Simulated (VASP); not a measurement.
# SiO2 (P1) in VASP: further runs

SiO2 is run at these levels: PBE; tasks: single point.

Everything below comes from runs of VASP 6.6.1. Logs are shortened: lines on timing, memory, paths and dates and some standing lists are left out, and cuts for length are marked.

**1. The cell of the first run**

The typed cell holds 6 atoms: a = 5.097 Å, b = 5.099 Å, c = 5.113 Å, α = 120.26°, β = 121.61°, γ = 88.05°.

**2. Single point, PBE (atoms moved at random and the cell strained at random)**

Input file INCAR:

```
SYSTEM = SiO2
PREC = Accurate ; ENCUT = 600
EDIFF = 1E-6 ; ISMEAR = 0
SIGMA = 0.05 ; LREAL = .False.
LASPH = .True. ; NELM = 120
ALGO = Normal ; ISIF = 2
LWAVE = .False. ; LCHARG = .False.
GGA = PE ; NBANDS = 25
GGA_COMPAT = .False.
```

Input file KPOINTS:

```
regular mesh
0
Gamma
  6 6 6
  0 0 0
```

Input file POSCAR:

```
SiO2
1.0
   -2.5272669280      2.4818666654      3.6648095147
    2.5361120875     -2.4754354004      3.6664539620
    2.5503728704      2.4985413429     -3.6604282645
Si O
2 4
Direct
    0.0341446364     -0.0484810682     -0.0260178801
    0.7669800673      0.2768103472      0.5378745856
    0.8897583709      0.5969422791      0.8023152838
    0.4397518727      0.2624391831      0.3258229639
    0.8038904814      0.1500154874      0.2381438249
    0.8154745713      0.0122737714      0.6218612219
```

Potentials or basis: VASP PAW PBE potentials, release 64 (Si, O).

Launch:

```sh
$ cat potpaw_PBE.64/Si/POTCAR potpaw_PBE.64/O/POTCAR > POTCAR
$ mpirun -np 1 vasp_std > vasp.out
```

OUTCAR:

```text
SYSTEM = SiO2
   PREC = Accurate
   ENCUT = 600
   EDIFF = 1E-6
   ISMEAR = 0
   LREAL = .False.
   LASPH = .True.
   NELM = 120
   ISIF = 2
   GGA = PE

 ion  position               nearest neighbor table
   1  0.034  0.952  0.974-   3 1.55   6 1.74   4 1.86   5 2.10   2 2.84   2 3.05
   2  0.767  0.277  0.538-   3 1.36   4 1.41   5 1.45   6 1.59   1 2.84   1 3.05
   3  0.890  0.597  0.802-   2 1.36   1 1.55
   4  0.440  0.262  0.326-   2 1.41   1 1.86
   5  0.804  0.150  0.238-   2 1.45   1 2.10
   6  0.815  0.012  0.622-   2 1.59   1 1.74

  LATTYP: Found a triclinic cell.
 ALAT       =     5.1283053581
 B/A-ratio  =     1.4295700278
 C/A-ratio  =     0.9711714077
 COS(alpha) =     0.0017625111
 COS(beta)  =     0.4913995389
 COS(gamma) =     0.7168286630

  Lattice vectors:

 A1 = (  -2.5592180299,  -2.5049726079,  -3.6708352122)
 A2 = (  -0.0088451595,  -0.0064312650,  -7.3312634767)
 A3 = (  -0.0231059424,  -4.9804080083,  -0.0043812502)

Analysis of symmetry for initial positions (statically):
=====================================================================
 Subroutine PRICEL returns:
 Original cell was already a primitive cell.

 Routine SETGRP: Setting up the symmetry group for a
 triclinic supercell.

 Subroutine GETGRP returns: Found  1 space group operations
 (whereof  1 operations were pure point group operations)
 out of a pool of  2 trial point group operations.

The static configuration has the point symmetry C_1 .

Analysis of symmetry for dynamics (positions and initial velocities):
=====================================================================
 Subroutine PRICEL returns:
 Original cell was already a primitive cell.

 Routine SETGRP: Setting up the symmetry group for a
 triclinic supercell.

 Subroutine GETGRP returns: Found  1 space group operations
 (whereof  1 operations were pure point group operations)
 out of a pool of  2 trial point group operations.

The dynamic configuration has the point symmetry C_1 .

 Subroutine INISYM returns: Found  1 space group operations
 (whereof  1 operations are pure point group operations),
 and found     1 'primitive' translations

----------------------------------------------------------------------------------------

                                     Primitive cell

  volume of cell :      92.8584

  direct lattice vectors                    reciprocal lattice vectors
    -2.527266928  2.481866665  3.664809515    -0.001072957  0.200671902  0.136227394
     2.536112087 -2.475435400  3.666453962     0.196442797 -0.001031155  0.136166033
     2.550372870  2.498541343 -3.660428265     0.195691934  0.199879238 -0.000411444

  length of vectors
     5.096819503  5.099267555  5.113300861     0.242545390  0.239023062  0.279727032

  position of ions in fractional coordinates (direct lattice)
     0.034144636  0.951518932  0.973982120
     0.766980067  0.276810347  0.537874586
     0.889758371  0.596942279  0.802315284
     0.439751873  0.262439183  0.325822964
     0.803890481  0.150015487  0.238143825
     0.815474571  0.012273771  0.621861222

  ion indices of the primitive-cell ions
   primitive index   ion index
                 1           1
                 2           2
                 3           3
                 4           4
                 5           5
                 6           6

----------------------------------------------------------------------------------------

 KPOINTS: regular mesh

Automatic generation of k-mesh.
 Grid dimensions read from file:
 generate k-points for:    6    6    6

 Generating k-lattice:

  Cartesian coordinates                     Fractional coordinates (reciprocal lattice)
    -0.000178826  0.033445317  0.022704566     0.166666667 -0.000000000  0.000000000
     0.032740466 -0.000171859  0.022694339     0.000000000  0.166666667  0.000000000
     0.032615322  0.033313206 -0.000068574    -0.000000000  0.000000000  0.166666667

  Length of vectors
     0.040424232  0.039837177  0.046621172

  Shift w.r.t. Gamma in fractional coordinates (k-lattice)
     0.000000000  0.000000000  0.000000000

 Subroutine IBZKPT returns following result:
 ===========================================

 Found    112 irreducible k-points:

 Following reciprocal coordinates:
            Coordinates               Weight
  0.000000  0.000000  0.000000      1.000000
  0.166667  0.000000  0.000000      2.000000
  0.333333  0.000000  0.000000      2.000000
  0.500000  0.000000  0.000000      1.000000
 -0.000000  0.166667  0.000000      2.000000
  0.166667  0.166667  0.000000      2.000000
[... 16 lines left out ...]
  0.333333  0.000000  0.166667      2.000000
  0.500000  0.000000  0.166667      2.000000
 [... further k-points ...]
   k-points           NKPTS =    112   k-points in BZ     NKDIM =    112   number of bands    NBANDS=     25
   number of dos      NEDOS =    301   number of ions     NIONS =      6
   total plane-waves  NPLWV =  74088
[... 77 lines left out ...]
      5     -10.1918      2.00000
      6      -6.4599      2.00000
[... 17 lines left out ...]
     24      11.8418      0.00000
     25      12.6780      0.00000

 k-point     2 :       0.1667    0.0000    0.0000
  band No.  band energies     occupation
      1     -21.2113      2.00000
      2     -18.5265      2.00000
      3     -17.6243      2.00000
      4     -16.0881      2.00000
      5     -10.0400      2.00000
      6      -6.6080      2.00000
[... 17 lines left out ...]
     24      11.7583      0.00000
     25      12.8454      0.00000

 k-point     3 :       0.3333    0.0000    0.0000
  band No.  band energies     occupation
      1     -21.1579      2.00000
      2     -18.5215      2.00000
      3     -17.7648      2.00000
      4     -16.1156      2.00000
      5      -9.7146      2.00000
      6      -6.7639      2.00000
[... 17 lines left out ...]
     24      12.2638      0.00000
     25      13.1403      0.00000

 k-point     4 :       0.5000    0.0000    0.0000
  band No.  band energies     occupation
      1     -21.1301      2.00000
      2     -18.5163      2.00000
      3     -17.8384      2.00000
      4     -16.1281      2.00000
      5      -9.5370      2.00000
      6      -6.8348      2.00000
[... 17 lines left out ...]
     24      12.7415      0.00000
     25      13.0277      0.00000

 k-point     5 :      -0.0000    0.1667    0.0000
  band No.  band energies     occupation
      1     -21.1919      2.00000
      2     -18.6316      2.00000
      3     -17.5484      2.00000
      4     -16.0795      2.00000
      5      -9.9578      2.00000
      6      -6.6449      2.00000
[... 17 lines left out ...]
     24      12.0232      0.00000
     25      12.7176      0.00000

 k-point     6 :       0.1667    0.1667    0.0000
  band No.  band energies     occupation
      1     -21.1448      2.00000
      2     -18.6858      2.00000
      3     -17.6048      2.00000
      4     -16.0927      2.00000
      5      -9.6586      2.00000
      6      -6.8948      2.00000
[... 17 lines left out ...]
     24      12.0486      0.00000
     25      12.6460      0.00000
[... 393 lines left out ...]
 k-point    21 :      -0.0000    0.0000    0.1667
  band No.  band energies     occupation
      1     -21.2018      2.00000
      2     -18.5493      2.00000
      3     -17.6160      2.00000
      4     -16.0975      2.00000
      5      -9.9954      2.00000
      6      -6.5923      2.00000
[... 17 lines left out ...]
     24      11.6417      0.00000
     25      12.8163      0.00000

 k-point    22 :       0.1667    0.0000    0.1667
  band No.  band energies     occupation
      1     -21.1504      2.00000
      2     -18.5631      2.00000
      3     -17.7439      2.00000
      4     -16.0960      2.00000
      5      -9.6898      2.00000
      6      -6.7820      2.00000
[... 17 lines left out ...]
     24      11.9385      0.00000
     25      12.9151      0.00000

 k-point    23 :       0.3333    0.0000    0.1667
  band No.  band energies     occupation
      1     -21.1199      2.00000
      2     -18.5437      2.00000
      3     -17.8265      2.00000
      4     -16.1365      2.00000
      5      -9.4802      2.00000
      6      -6.8537      2.00000
[... 17 lines left out ...]
     24      12.5423      0.00000
     25      12.9094      0.00000

 k-point    24 :       0.5000    0.0000    0.1667
  band No.  band energies     occupation
      1     -21.1429      2.00000
      2     -18.5122      2.00000
      3     -17.7781      2.00000
      4     -16.1803      2.00000
      5      -9.6114      2.00000
      6      -6.7589      2.00000
[... 17 lines left out ...]
     24      12.5021      0.00000
     25      13.2687      0.00000

 [... further k-points ...]

------------------------ aborting loop because EDIFF is reached ----------------------------------------

  FORCE on cell =-STRESS in cart. coord.  units (eV):
  Direction    XX          YY          ZZ          XY          YZ          ZX
  --------------------------------------------------------------------------------------
  -------------------------------------------------------------------------------------
  Total       26.5237358     14.6006826     12.4191076      0.5490965      4.1888638      5.9769082
  in kB      457.6398784    251.9198151    214.2789744      9.4740975     72.2745513    103.1254251
  external PRESSURE =     307.9462226 kB  Pullay stress =       0.0000000 kB

 VOLUME and BASIS-vectors are now :
 -----------------------------------------------------------------------------
  energy-cutoff  :      600.00
  volume of cell :       92.86
      direct lattice vectors                 reciprocal lattice vectors
    -2.527266928  2.481866665  3.664809515    -0.001072957  0.200671902  0.136227394
     2.536112087 -2.475435400  3.666453962     0.196442797 -0.001031155  0.136166033
     2.550372870  2.498541343 -3.660428265     0.195691934  0.199879238 -0.000411444

 POSITION                                       TOTAL-FORCE (eV/Angst)
 -----------------------------------------------------------------------------------
      4.81088      0.16285      0.04864         7.572705     -2.630052      3.411869
      0.13544      2.56222      1.85690       -12.676859      7.985020     -7.225646
      1.31146      2.73519      2.51264        15.653111      5.834990      9.319068
      0.38517      1.25584      1.38118         1.334281    -16.661931    -11.163903
     -1.04383      2.21881      2.62442       -11.984134     -0.027138      9.044761
     -0.44382      3.54726      0.75728         0.100895      5.499111     -3.386148
 -----------------------------------------------------------------------------------
    total drift:                                0.000380     -0.000161     -0.001366

  FREE ENERGIE OF THE ION-ELECTRON SYSTEM (eV)
  ---------------------------------------------------
  free  energy   TOTEN  =       -39.1010142269 eV

  energy  without entropy=      -39.1010142269  energy(sigma->0) =      -39.10101423
```

It took 5.1 min on 1 thread of Oxide Virtual Turin-like, shared host; peak memory 0.37 GiB.

Results:

| Item | Value |
| --- | --- |
| Free energy | -39.1010 eV |
| Pressure | 30.8 GPa |
| Largest force | 20.101 eV/Å |
| Band gap on the k mesh | 2.57 eV (least direct gap 2.70 eV) |

Forces in eV/Å, atoms in the order of the input:
```
Si    7.573  -2.630   3.412
Si  -12.677   7.985  -7.226
O    15.653   5.835   9.319
O     1.334 -16.662 -11.164
O   -11.984  -0.027   9.045
O     0.101   5.499  -3.386
```

Levels at points of the mesh, in eV from the valence-band top:
| k point | band 14 | band 15 | band 16 | band 17 | band 18 | band 19 |
| --- | --- | --- | --- | --- | --- | --- |
| (0.00, 0.00, 0.00) | -2.16 | -0.51 | -0.12 | 2.57 | 5.31 | 6.19 |
| (0.50, 0.00, 0.00) | -2.16 | -0.97 | -0.54 | 4.04 | 5.98 | 6.35 |
| (0.00, 0.50, 0.00) | -2.30 | -0.62 | 0.00 | 3.96 | 5.61 | 7.16 |
| (0.50, 0.50, 0.00) | -2.12 | -0.94 | -0.50 | 3.42 | 5.94 | 6.95 |
| (0.00, 0.00, 0.50) | -2.26 | -1.05 | -0.15 | 4.15 | 5.22 | 6.76 |
| (0.50, 0.00, 0.50) | -2.27 | -1.14 | -0.81 | 3.22 | 5.56 | 7.26 |
| (0.00, 0.50, 0.50) | -2.24 | -0.75 | -0.20 | 3.27 | 5.18 | 6.50 |
| (0.50, 0.50, 0.50) | -2.23 | -0.96 | -0.69 | 4.22 | 5.76 | 7.34 |

Caveat: the cell differs from its parent crystal (atoms moved at random and the cell strained at random); the stress differs along the axes, from 21 to 46 GPa; forces of over 1 eV/Å act on the atoms, so gaps and moduli don't describe the material at rest.

**3. Single point, PBE (atoms moved at random)**

Input file INCAR:

```
ALGO = Normal
EDIFF = 1E-6
ENCUT = 600
GGA = PE
GGA_COMPAT = F
ISIF = 2
ISMEAR = 0
LASPH = T
LCHARG = F
LREAL = F
LWAVE = F
NBANDS = 25
NELM = 120
PREC = Accurate
SIGMA = 0.05
```

Input file KPOINTS:

```
k-points
0
Gamma
  6 6 6
```

Input file POSCAR:

```
SiO2
1.0
   -2.5133692696      2.5133692696      3.6893906705
    2.5133692696     -2.5133692696      3.6893906705
    2.5133692696      2.5133692696     -3.6893906705
Si O
2 4
Direct
   -0.0141229182      0.0551536322      0.0123035826
    0.7711450328      0.2522044697      0.5263920079
    0.9691745161      0.6128309302      0.8417326588
    0.3862379270      0.2178711137      0.3469381621
    0.8425474741      0.1562877988      0.2122897937
    0.7950179681     -0.0443479445      0.5603437948
```

Potentials or basis: VASP PAW PBE potentials, release 64 (Si, O).

Launch:

```sh
$ cat potpaw_PBE.64/Si/POTCAR potpaw_PBE.64/O/POTCAR > POTCAR
$ mpirun -np 1 vasp_std > vasp.out
```

Run time: 3.7 min. Hardware: 1 thread of Oxide Virtual Turin-like, shared host; peak memory 0.37 GiB.

It converged, with:

* Free energy: -44.9148 eV
* Pressure: 3.1 GPa
* Largest force: 11.915 eV/Å
* Band gap on the k mesh: 4.06 eV (least direct gap 4.10 eV)

Forces on the atoms (eV/Å):
```
Si  -10.634   3.588   4.001
Si   -0.342  -3.418   0.081
O     3.356   0.446   1.780
O    -0.502  -2.303   0.107
O     6.110  -1.879  -5.189
O     2.012   3.567  -0.779
```

Stress tensor (GPa, compression positive):
```
  8.32  -3.36 -12.06
 -3.36  -5.81   0.89
-12.06   0.89   6.73
```

Levels at points of the mesh, in eV from the valence-band top:
```csv
k point,band 13,band 14,band 15,band 16,band 17,band 18,band 19,band 20
"(0.00, 0.00, 0.00)",-1.49,-0.92,-0.43,-0.04,4.06,7.80,9.10,9.33
"(0.50, 0.00, 0.00)",-1.54,-1.28,-0.67,-0.42,5.41,7.91,8.23,8.97
"(0.00, 0.50, 0.00)",-1.12,-1.03,-0.91,-0.52,5.47,7.85,8.35,8.91
"(0.00, 0.50, 0.50)",-1.66,-1.08,-0.33,0.00,6.04,6.91,8.67,9.03
"(0.50, 0.00, 0.50)",-1.84,-1.11,-0.59,-0.13,5.37,7.79,8.79,9.45
"(0.50, 0.50, 0.00)",-1.73,-1.45,-0.66,0.00,5.99,7.30,8.23,9.23
"(0.00, 0.00, 0.50)",-1.26,-0.97,-0.65,-0.54,6.22,7.75,8.68,9.28
"(0.50, 0.50, 0.50)",-1.65,-1.14,-0.69,-0.36,5.79,7.51,8.33,9.82
```

Caveat: the cell differs from its parent crystal (atoms moved at random); the stress differs along the axes, from -6 to 8 GPa; forces of over 1 eV/Å act on the atoms, so gaps and moduli don't describe the material at rest.

**4. Single point, PBE (atoms moved at random)**

Input file INCAR:

```
SYSTEM = SiO2
  ALGO = Normal
  EDIFF = 1E-6
  ENCUT = 600
  GGA = PE
  GGA_COMPAT = .False.
  ISIF = 2
  ISMEAR = 0
  LASPH = .True.
  LCHARG = .False.
  LREAL = .False.
  LWAVE = .False.
  NBANDS = 25
  NELM = 120
  PREC = Accurate
  SIGMA = 0.05
```

Input file KPOINTS:

```
k-points
0
Gamma
  6 6 6
  0 0 0
```

Input file POSCAR:

```
SiO2
1.0
   -2.5133692696      2.5133692696      3.6893906705
    2.5133692696     -2.5133692696      3.6893906705
    2.5133692696      2.5133692696     -3.6893906705
Si O
2 4
Direct
   -0.0107049848      0.0110523147      0.0472310596
    0.7600926457      0.2438401289      0.4991060868
    0.8516807784      0.6374049376      0.7661137429
    0.4066530819      0.2055723279      0.3186661022
    0.8106744059      0.1044812587      0.1909983701
    0.9316040728      0.0476490323      0.6778846385
```

Launch:

```sh
$ cat potpaw_PBE.64/Si/POTCAR potpaw_PBE.64/O/POTCAR > POTCAR
$ mpirun -np 1 vasp_std > vasp.out
```

Wall time 3.4 min (1 thread of Oxide Virtual Turin-like, shared host); peak memory 0.37 GiB.

Results (log left out):

```
Free energy            : -43.5152 eV
Pressure               : 19.2 GPa
Largest force          : 18.878 eV/Å
Band gap on the k mesh : 4.33 eV (least direct gap 4.39 eV)
```

Forces on the atoms (eV/Å):
```
Si  -12.375   2.668  14.004
Si    4.102   4.312  -1.601
O    -2.160   2.464  -0.376
O     0.617  -6.009  -6.910
O     7.324  -3.825  -3.862
O     2.492   0.391  -1.255
```

Stress tensor (GPa, compression positive):
```
 34.58  -4.76 -17.67
 -4.76   5.99   8.77
-17.67   8.77  16.90
```

Levels at points of the mesh, in eV from the valence-band top:
| k point | band 14 | band 15 | band 16 | band 17 | band 18 | band 19 |
| --- | --- | --- | --- | --- | --- | --- |
| (0.00, 0.00, 0.00) | -1.08 | -0.42 | -0.06 | 4.33 | 7.27 | 8.00 |
| (0.50, 0.00, 0.00) | -1.38 | -1.03 | -0.56 | 6.22 | 7.42 | 7.87 |
| (0.00, 0.50, 0.00) | -1.48 | -1.24 | -0.48 | 6.14 | 7.26 | 8.00 |
| (0.00, 0.50, 0.50) | -1.44 | -1.12 | -0.28 | 6.24 | 6.90 | 7.66 |
| (0.50, 0.00, 0.50) | -1.20 | -0.71 | 0.00 | 6.40 | 7.21 | 8.04 |
| (0.50, 0.50, 0.00) | -1.18 | -1.04 | -0.44 | 6.78 | 7.14 | 8.29 |
| (0.00, 0.00, 0.50) | -1.50 | -1.15 | -0.55 | 6.90 | 7.40 | 8.34 |
| (0.50, 0.50, 0.50) | -1.66 | -1.16 | -0.46 | 7.01 | 7.19 | 8.37 |

Caveat: the cell differs from its parent crystal (atoms moved at random); the stress differs along the axes, from 6 to 35 GPa; forces of over 1 eV/Å act on the atoms, so gaps and moduli don't describe the material at rest. A k mesh can miss the band edges.

**5. Overview**

| cell | gap on the mesh (eV) | pressure (GPa) | largest force (eV/Å) |
| --- | --- | --- | --- |
| a = 5.097, b = 5.099, c = 5.113 Å, angles 120.3, 121.6, 88.1°, 6 atoms, atomic positions A | 2.57 | 30.8 | 20.10 |
| a = 5.123 Å, angles 121.2, 121.2, 87.9°, 6 atoms, atomic positions B | 4.06 | 3.1 | 11.91 |
| a = 5.123 Å, angles 121.2, 121.2, 87.9°, 6 atoms, atomic positions C | 4.33 | 19.2 | 18.88 |

Alike in all rows: task single point; level PBE; potentials or basis VASP PAW PBE potentials, release 64 (Si, O); no spin polarisation; k mesh 6 × 6 × 6; cutoff (eV) 600; smearing gaussian 0.05 eV.

Caveats: forces of over 1 eV/Å act on the atoms, so gaps and moduli don't describe the material at rest; the stress differs along the axes, from 21 to 46 GPa (at least some runs); the stress differs along the axes, from -6 to 8 GPa (at least some runs); the stress differs along the axes, from 6 to 35 GPa (at least some runs).

Total energies depend on the potentials used, so only differences within one code and one set of settings carry meaning.
